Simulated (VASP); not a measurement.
# TePb (Fm-3m) in VASP: further runs

The runs below take TePb through single point, relaxation of cell and atoms, with PBE.

All numbers are computed with VASP 6.6.1; they aren't measurements. Logs are shortened: lines on timing, memory, paths and dates and some standing lists are left out, and cuts for length are marked.

### Step 1. The cell of the first run

It takes space group Fm-3m (No. 225, cubic). Conventional cell: a = 6.348 Å, b = 6.348 Å, c = 6.348 Å, α = 90.00°, β = 90.00°, γ = 90.00°. Te (site symmetry m-3m) has 6 Pb at 3.17 Å within 4.2 Å. Within 4.2 Å of Pb (site symmetry m-3m) lie 6 Te at 3.17 Å.

### Step 2. Single point, PBE

INCAR reads:

```
SYSTEM = TePb
PREC     = Accurate       ! precision mode
ENCUT    = 500            ! plane-wave cutoff, eV
EDIFF    = 1E-6           ! SCF threshold, eV
ISMEAR   = 0              ! smearing method
SIGMA    = 0.02           ! smearing width, eV
LREAL    = .False.        ! projectors in reciprocal space
LASPH    = .True.         ! aspherical terms in the spheres
NELM     = 120            ! most SCF steps
ALGO     = Normal         ! electronic algorithm
ISIF     = 2              ! what is computed and relaxed
LWAVE    = .False.        ! write WAVECAR
LCHARG   = .False.        ! write CHGCAR
GGA      = PE             ! functional
NBANDS   = 17             ! bands
GGA_COMPAT= .False.
```

KPOINTS reads:

```
Automatic mesh
0
Gamma
  8 8 8
  0 0 0
```

POSCAR reads:

```
TePb
1.0
    0.0000000000      3.1738191248      3.1738191248
    3.1738191248      0.0000000000      3.1738191248
    3.1738191248      3.1738191248      0.0000000000
Te Pb
1 1
Direct
    0.5000000000      0.5000000000      0.5000000000
    0.0000000000      0.0000000000      0.0000000000
```

Potentials or basis: VASP PAW PBE potentials, release 64 (Te, Pb_d).

Launch:

```sh
$ cat potpaw_PBE.64/Te/POTCAR potpaw_PBE.64/Pb_d/POTCAR > POTCAR
$ mpirun -np 1 vasp_std > vasp.out
```

OUTCAR:

```text
SYSTEM = TePb
   PREC = Accurate
   ENCUT = 500
   EDIFF = 1E-6
   ISMEAR = 0
   LREAL = .False.
   LASPH = .True.
   NELM = 120
   ISIF = 2
   GGA = PE

 ion  position               nearest neighbor table
   1  0.500  0.500  0.500-   2 3.17   2 3.17   2 3.17   2 3.17   2 3.17   2 3.17
   2  0.000  0.000  0.000-   1 3.17   1 3.17   1 3.17   1 3.17   1 3.17   1 3.17

  LATTYP: Found a face centered cubic cell.
 ALAT       =     6.3476382496

  Lattice vectors:

 A1 = (   0.0000000000,   3.1738191248,   3.1738191248)
 A2 = (   3.1738191248,   0.0000000000,   3.1738191248)
 A3 = (   3.1738191248,   3.1738191248,   0.0000000000)

Analysis of symmetry for initial positions (statically):
=====================================================================
 Subroutine PRICEL returns:
 Original cell was already a primitive cell.

 Routine SETGRP: Setting up the symmetry group for a
 face centered cubic supercell.

 Subroutine GETGRP returns: Found 48 space group operations
 (whereof 48 operations were pure point group operations)
 out of a pool of 48 trial point group operations.

The static configuration has the point symmetry O_h .

Analysis of symmetry for dynamics (positions and initial velocities):
=====================================================================
 Subroutine PRICEL returns:
 Original cell was already a primitive cell.

 Routine SETGRP: Setting up the symmetry group for a
 face centered cubic supercell.

 Subroutine GETGRP returns: Found 48 space group operations
 (whereof 48 operations were pure point group operations)
 out of a pool of 48 trial point group operations.

The dynamic configuration has the point symmetry O_h .

 Subroutine INISYM returns: Found 48 space group operations
 (whereof 48 operations are pure point group operations),
 and found     1 'primitive' translations

----------------------------------------------------------------------------------------

                                     Primitive cell

  volume of cell :      63.9406

  direct lattice vectors                    reciprocal lattice vectors
     0.000000000  3.173819125  3.173819125    -0.157538908  0.157538908  0.157538908
     3.173819125  0.000000000  3.173819125     0.157538908 -0.157538908  0.157538908
     3.173819125  3.173819125  0.000000000     0.157538908  0.157538908 -0.157538908

  length of vectors
     4.488458051  4.488458051  4.488458051     0.272865393  0.272865393  0.272865393

  position of ions in fractional coordinates (direct lattice)
     0.500000000  0.500000000  0.500000000
     0.000000000  0.000000000  0.000000000

  ion indices of the primitive-cell ions
   primitive index   ion index
                 1           1
                 2           2

----------------------------------------------------------------------------------------

 KPOINTS: Automatic mesh

Automatic generation of k-mesh.
 Grid dimensions read from file:
 generate k-points for:    8    8    8

 Generating k-lattice:

  Cartesian coordinates                     Fractional coordinates (reciprocal lattice)
    -0.019692364  0.019692364  0.019692364     0.125000000  0.000000000  0.000000000
     0.019692364 -0.019692364  0.019692364     0.000000000  0.125000000  0.000000000
     0.019692364  0.019692364 -0.019692364     0.000000000  0.000000000  0.125000000

  Length of vectors
     0.034108174  0.034108174  0.034108174

  Shift w.r.t. Gamma in fractional coordinates (k-lattice)
     0.000000000  0.000000000  0.000000000

 Subroutine IBZKPT returns following result:
 ===========================================

 Found     29 irreducible k-points:

 Following reciprocal coordinates:
            Coordinates               Weight
  0.000000  0.000000  0.000000      1.000000
  0.125000  0.000000  0.000000      8.000000
  0.250000  0.000000  0.000000      8.000000
  0.375000  0.000000  0.000000      8.000000
  0.500000  0.000000  0.000000      4.000000
  0.125000  0.125000  0.000000      6.000000
[... 16 lines left out ...]
  0.500000  0.250000  0.125000     48.000000
 -0.375000  0.250000  0.125000     24.000000
 [... further k-points ...]
   k-points           NKPTS =     29   k-points in BZ     NKDIM =     29   number of bands    NBANDS=     17
   number of dos      NEDOS =    301   number of ions     NIONS =      2
   total plane-waves  NPLWV =  46656
   dimension x,y,z NGX =    36 NGY =   36 NGZ =   36
   dimension x,y,z NGXF=    72 NGYF=   72 NGZF=   72
   ions per type =               1   1
   NGX,Y,Z   is equivalent  to a cutoff of  13.33, 13.33, 13.33 a.u.
   NGXF,Y,Z  is equivalent  to a cutoff of  26.67, 26.67, 26.67 a.u.
 SYSTEM =  TePb
   PREC   = accura    normal or accurate (medium, high low for compatibility)
   ISTART =      0    job   : 0-new  1-cont  2-samecut
   ICHARG =      2    charge: 1-file 2-atom 10-const
   ISPIN  =      1    spin polarized calculation?
   LNONCOLLINEAR =      F non collinear calculations
   LSORBIT =      F    spin-orbit coupling
   LASPH  =      T    aspherical Exc in radial PAW
   ENCUT  =  500.0 eV  36.75 Ry    6.06 a.u.   8.18  8.18  8.18*2*pi/ulx,y,z
   NELM   =    120;   NELMIN=  2; NELMDL= -5     # of ELM steps
   EDIFF  = 0.1E-05   stopping-criterion for ELM
   LREAL  =      F    real-space projection
   EDIFFG = 0.1E-04   stopping-criterion for IOM
   NSW    =      0    number of steps for IOM
   IBRION =     -1    ionic relax: 0-MD 1-quasi-New 2-CG
   NFREE  =      0    steps in history (QN), initial steepest desc. (CG)
   ISIF   =      2    stress and relaxation
   ISYM   =      2    0-nonsym 1-usesym 2-fastsym
   POTIM  = 0.5000    time-step for ionic-motion
   TEBEG  =    0.0;   TEEND  =   0.0 temperature during run
   PSTRESS=    0.0 pullay stress
   NELECT =      20.0000    total number of electrons
   NUPDOWN=      -1.0000    fix difference up-down
   EMIN   =  10.00;   EMAX   =-10.00  energy-range for DOS
   EFERMI =   0.00;   METHOD = LEGACY
   ISMEAR =     0;   SIGMA  =   0.02  broadening in eV -4-tet -1-fermi 0-gaus
   EFERMI_NEDOS =   21; number of points for ismear=-14 and -15
   IALGO  =     38    algorithm
   IMIX   =      4    mixing-type and parameters
     AMIX     =   0.40;   BMIX     =  1.00
     AMIX_MAG =   1.60;   BMIX_MAG =  1.00
  volume/ion in A,a.u.               =      31.97       215.75
  Fermi-wavevector in a.u.,A,eV,Ry     =   1.111286  2.100027 16.802616  1.234957
  Thomas-Fermi vector in A             =   2.247848
   LORBIT       =      0    0 simple, 1 ext, 2 COOP (PROOUT), +10 PAW based schemes
   GGA     = PE    functional components
   LHFCALC =     F    Hartree Fock is set to
   AEXX    =    0.0000 exact exchange contribution
   IVDW    =     0    specifies the selected vdW correction
   LEPSILON=     F    determine dielectric tensor
   LRPA    =     F    only Hartree local field effects (RPA)
 non-spin polarized calculation
 Gauss-broadening in eV      SIGMA  =   0.02
  energy-cutoff  :      500.00
  volume of cell :       63.94
 maximum number of plane-waves:      1639
 NGX is ok and might be reduce to    36

 number of electron      19.9999999 magnetization

 Free energy of the ion-electron system (eV)
  ---------------------------------------------------
  ext. energy  EPLUGINS =         0.00000000
  ---------------------------------------------------
  free energy    TOTEN  =        -7.42422702 eV

  energy without entropy =       -7.42422702  energy(sigma->0) =       -7.42422702

 E-fermi :   6.4435     XC(G=0):  -9.5440

 val. band max:        6.3577650743   @ k =   0.5000   0.0000   0.0000
 cond. band min:       6.9688889516   @ k =   0.5000   0.0000   0.0000
 fundamental gap:      0.6111238773
 Fermi energy:         6.4434636260

 k-point     1 :       0.0000    0.0000    0.0000
  band No.  band energies     occupation
      1     -10.4815      2.00000
      2     -10.4815      2.00000
      3     -10.4678      2.00000
      4     -10.4678      2.00000
      5     -10.4678      2.00000
      6      -6.1433      2.00000
[... 9 lines left out ...]
     16      12.0049      0.00000
     17      13.4973      0.00000

 k-point     2 :       0.1250    0.0000    0.0000
  band No.  band energies     occupation
      1     -10.4839      2.00000
      2     -10.4839      2.00000
      3     -10.4674      2.00000
      4     -10.4651      2.00000
      5     -10.4651      2.00000
      6      -5.9990      2.00000
[... 9 lines left out ...]
     16      12.3128      0.00000
     17      14.6576      0.00000

 k-point     3 :       0.2500    0.0000    0.0000
  band No.  band energies     occupation
      1     -10.4907      2.00000
      2     -10.4907      2.00000
      3     -10.4666      2.00000
      4     -10.4577      2.00000
      5     -10.4577      2.00000
      6      -5.5814      2.00000
[... 9 lines left out ...]
     16      13.1382      0.00000
     17      16.7858      0.00000

 k-point     4 :       0.3750    0.0000    0.0000
  band No.  band energies     occupation
      1     -10.4979      2.00000
      2     -10.4979      2.00000
      3     -10.4659      2.00000
      4     -10.4497      2.00000
      5     -10.4497      2.00000
      6      -4.9718      2.00000
[... 9 lines left out ...]
     16      14.3969      0.00000
     17      17.2934      0.00000
[... 343 lines left out ...]
      1     -10.5105      2.00000
      2     -10.4832      2.00000
      3     -10.4695      2.00000
      4     -10.4526      2.00000
      5     -10.4512      2.00000
      6      -5.2286      2.00000
[... 9 lines left out ...]
     16      15.0936      0.00000
     17      15.3540      0.00000

 k-point    23 :       0.5000    0.2500    0.1250
  band No.  band energies     occupation
      1     -10.5179      2.00000
      2     -10.4889      2.00000
      3     -10.4650      2.00000
      4     -10.4510      2.00000
      5     -10.4458      2.00000
      6      -4.6768      2.00000
[... 9 lines left out ...]
     16      15.3126      0.00000
     17      16.5003      0.00000

 k-point    24 :      -0.3750    0.2500    0.1250
  band No.  band energies     occupation
      1     -10.5202      2.00000
      2     -10.4920      2.00000
      3     -10.4607      2.00000
      4     -10.4533      2.00000
      5     -10.4430      2.00000
      6      -4.3355      2.00000
[... 9 lines left out ...]
     16      16.1643      0.00000
     17      16.4992      0.00000

 [... further k-points ...]
[... 5 lines left out ...]
  --------------------------------------------------------------------------------------
  -------------------------------------------------------------------------------------
  Total        1.9809441      1.9809441      1.9809441     -0.0000000      0.0000000     -0.0000000
  in kB       49.6370877     49.6370877     49.6370877     -0.0000000      0.0000000     -0.0000000
  external PRESSURE =      49.6370877 kB  Pullay stress =       0.0000000 kB

 VOLUME and BASIS-vectors are now :
 -----------------------------------------------------------------------------
  energy-cutoff  :      500.00
  volume of cell :       63.94
      direct lattice vectors                 reciprocal lattice vectors
     0.000000000  3.173819125  3.173819125    -0.157538908  0.157538908  0.157538908
     3.173819125  0.000000000  3.173819125     0.157538908 -0.157538908  0.157538908
     3.173819125  3.173819125  0.000000000     0.157538908  0.157538908 -0.157538908

 POSITION                                       TOTAL-FORCE (eV/Angst)
 -----------------------------------------------------------------------------------
      3.17382      3.17382      3.17382        -0.000000      0.000000     -0.000000
      0.00000      0.00000      0.00000         0.000000     -0.000000      0.000000
 -----------------------------------------------------------------------------------
    total drift:                               -0.000000      0.000000      0.000000

  FREE ENERGIE OF THE ION-ELECTRON SYSTEM (eV)
  ---------------------------------------------------
  free  energy   TOTEN  =        -7.4242270201 eV

  energy  without entropy=       -7.4242270201  energy(sigma->0) =       -7.42422702
```

Wall time 33 s (1 thread of Intel Xeon (Emerald Rapids), shared host); peak memory 0.21 GiB.

Results:

```yaml
Free_energy: -7.4242 eV
Pressure: 5.0 GPa
Band_gap_on_the_k_mesh: 0.61 eV
```

Levels at points of the mesh, in eV from the valence-band top:
| k point | band 6 | band 7 | band 8 | band 9 | band 10 | band 11 | band 12 | band 13 | band 14 | band 15 |
| --- | --- | --- | --- | --- | --- | --- | --- | --- | --- | --- |
| (0.00, 0.00, 0.00) | -12.50 | -5.47 | -1.58 | -1.58 | -1.58 | 4.11 | 4.11 | 4.11 | 5.65 | 5.65 |
| (0.50, 0.00, 0.00) | -10.92 | -8.91 | -1.08 | -1.08 | 0.00 | 0.61 | 1.11 | 1.11 | 8.43 | 9.20 |
| (0.50, 0.50, 0.00) | -10.61 | -7.40 | -4.95 | -3.14 | -3.14 | 3.03 | 5.65 | 5.65 | 7.01 | 10.20 |

Caveat: the cell stands under pressure; spin-orbit coupling is left out, which moves the levels of the heavy elements. A k mesh can miss the band edges.

### Step 3. Single point, PBE

This run uses another cell than the first one, of 32.08 Å³/atom.

INCAR reads:

```
  ALGO = Normal
  EDIFF = 1E-6
  ENCUT = 500
  GGA = PE
  GGA_COMPAT = False
  ISIF = 2
  ISMEAR = 0
  LASPH = True
  LCHARG = True
  LELF = True
  LREAL = False
  LVHAR = True
  LWAVE = False
  NBANDS = 17
  NELM = 120
  PREC = Accurate
  SIGMA = 0.1
```

KPOINTS reads:

```
k-points
0
Gamma
  6 6 6
```

POSCAR reads:

```
TePb
1.0
    0.0000000000      3.1773157284      3.1773157284
    3.1773157284      0.0000000000      3.1773157284
    3.1773157284      3.1773157284      0.0000000000
Te Pb
1 1
Direct
    0.5000000000      0.5000000000      0.5000000000
    0.0000000000      0.0000000000      0.0000000000
```

Potentials or basis: VASP PAW PBE potentials, release 64 (Te, Pb_d).

Launch:

```sh
$ cat potpaw_PBE.64/Te/POTCAR potpaw_PBE.64/Pb_d/POTCAR > POTCAR
$ mpirun -np 1 vasp_std > vasp.out
```

Run time: 29 s. Hardware: 1 thread of Intel Xeon 8481C, shared host; peak memory 0.2 GiB.

Results (log left out):

```
Free energy            : -7.4313 eV
Pressure               : 4.8 GPa
Band gap on the k mesh : 0.62 eV
```

Levels at points of the mesh, in eV from the valence-band top:
```
           k point  band 6  band 7  band 8  band 9  band 10  band 11  band 12  band 13  band 14  band 15
(0.00, 0.00, 0.00)  -12.47   -5.48   -1.56   -1.56    -1.56     4.11     4.11     4.11     5.66     5.66
(0.50, 0.00, 0.00)  -10.90   -8.89   -1.07   -1.07     0.00     0.62     1.12     1.12     8.43     9.20
(0.50, 0.50, 0.00)  -10.59   -7.39   -4.93   -3.12    -3.12     3.05     5.64     5.64     6.99    10.19
```

Caveat: the cell stands under pressure; spin-orbit coupling is left out, which moves the levels of the heavy elements.

### Step 4. Relaxation of cell and atoms, PBE, target pressure 0.85 GPa, at which the enthalpy is minimised

This run uses another cell than the first one, of 33.73 Å³/atom.

INCAR reads:

```
SYSTEM = TePb
PREC = Accurate
ENCUT = 500
EDIFF = 1E-7
ISMEAR = 0
SIGMA = 0.1
LREAL = .False.
LASPH = .True.
NELM = 120
ALGO = Normal
ISIF = 3
LWAVE = .False.
LCHARG = .False.
GGA = PE
IBRION = 2
NSW = 80
EDIFFG = -0.05
PSTRESS = 8.5
GGA_COMPAT = .False.
NELMIN = 4
```

KPOINTS reads:

```
Automatic mesh
0
Gamma
  6 6 6
  0 0 0
```

POSCAR reads:

```
TePb
1.0
    0.0000000000      3.2310000000      3.2310000000
    3.2310000000      0.0000000000      3.2310000000
    3.2310000000      3.2310000000      0.0000000000
Te Pb
1 1
Direct
    0.5000000000      0.5000000000      0.5000000000
    0.0000000000      0.0000000000      0.0000000000
```

Launch:

```sh
$ cat potpaw_PBE.64/Te/POTCAR potpaw_PBE.64/Pb_d/POTCAR > POTCAR
$ mpirun -np 1 vasp_std > vasp.out
```

Wall time 64 s (1 thread of Intel Xeon 8481C, shared host); peak memory 0.22 GiB.

The run converged. Its results:

| Property | Result |
| --- | --- |
| Free energy | -7.5194 eV |
| Relaxed volume | 34.68 Å³/atom |
| Relaxed cell | a = 4.612 Å, b = 4.612 Å, c = 4.612 Å, α = 60.00°, β = 60.00°, γ = 60.00° |
| Space group after relaxing (to 0.1 Å) | Fm-3m (No. 225) |
| Energy change on relaxing (the run minimises the enthalpy) | -8.6 meV/atom |
| Ionic steps | 3 |
| Pressure after relaxing | 0.9 GPa |
| Band gap on the k mesh | 0.79 eV |

The path:
| step | energy change (eV) | largest force (eV/Å) | pressure (GPa) | volume (Å³) |
| --- | --- | --- | --- | --- |
| 1 | 0.0000 | 0.0000 | 2.11 | 67.46 |
| 2 | -0.0202 | 0.0000 | 0.42 | 70.08 |
| 3 | -0.0173 | 0.0000 | 0.86 | 69.35 |

Final structure:
```cif
data_structure
_symmetry_space_group_name_H-M 'P 1'
_symmetry_Int_Tables_number 1
_cell_length_a 4.6117
_cell_length_b 4.6117
_cell_length_c 4.6117
_cell_angle_alpha 60.000
_cell_angle_beta 60.000
_cell_angle_gamma 60.000
_cell_volume 69.35
loop_
_atom_site_label
_atom_site_type_symbol
_atom_site_fract_x
_atom_site_fract_y
_atom_site_fract_z
_atom_site_occupancy
Te1 Te 0.50000 0.50000 0.50000 1
Pb1 Pb 0.00000 0.00000 0.00000 1
```

Levels at points of the mesh, in eV from the valence-band top:
```
           k point  band 7  band 8  band 9  band 10  band 11  band 12  band 13  band 14
(0.00, 0.00, 0.00)   -5.66   -1.24   -1.24    -1.24     4.05     4.05     4.05     5.86
(0.50, 0.00, 0.00)   -8.44   -0.80   -0.80     0.00     0.79     1.34     1.34     8.36
(0.50, 0.50, 0.00)   -7.25   -4.28   -2.64    -2.64     3.42     5.38     5.38     6.55
```

Caveat: the cell is relaxed towards a set pressure, so the run minimises the enthalpy, not the energy; spin-orbit coupling is left out, which moves the levels of the heavy elements. PBE usually gives volumes a little too large and moduli too small.

### Step 5. Summary

| task | cell | k mesh | smearing | gap on the mesh (eV) | pressure (GPa) |
| --- | --- | --- | --- | --- | --- |
| single point | a = 4.488 Å, angles 60.0°, 2 atoms | 8 × 8 × 8 | gaussian 0.02 eV | 0.61 | 5.0 |
| single point | a = 4.493 Å, angles 60.0°, 2 atoms | 6 × 6 × 6 | gaussian 0.1 eV | 0.62 | 4.8 |
| relaxation of cell and atoms | relaxed to 0.85 GPa from a = 4.569 Å, angles 60.0°, 2 atoms | 6 × 6 × 6 | gaussian 0.1 eV | 0.79 | 0.9 |

Alike in all rows: level PBE; potentials or basis VASP PAW PBE potentials, release 64 (Te, Pb_d); no spin polarisation; cutoff (eV) 500.

Caveats: spin-orbit coupling is left out, which moves the levels of the heavy elements; the cell stands under pressure (at least some runs); the cell is relaxed towards a set pressure, so the run minimises the enthalpy, not the energy (at least some runs).

Total energies depend on the potentials used, so only differences within one code and one set of settings carry meaning.
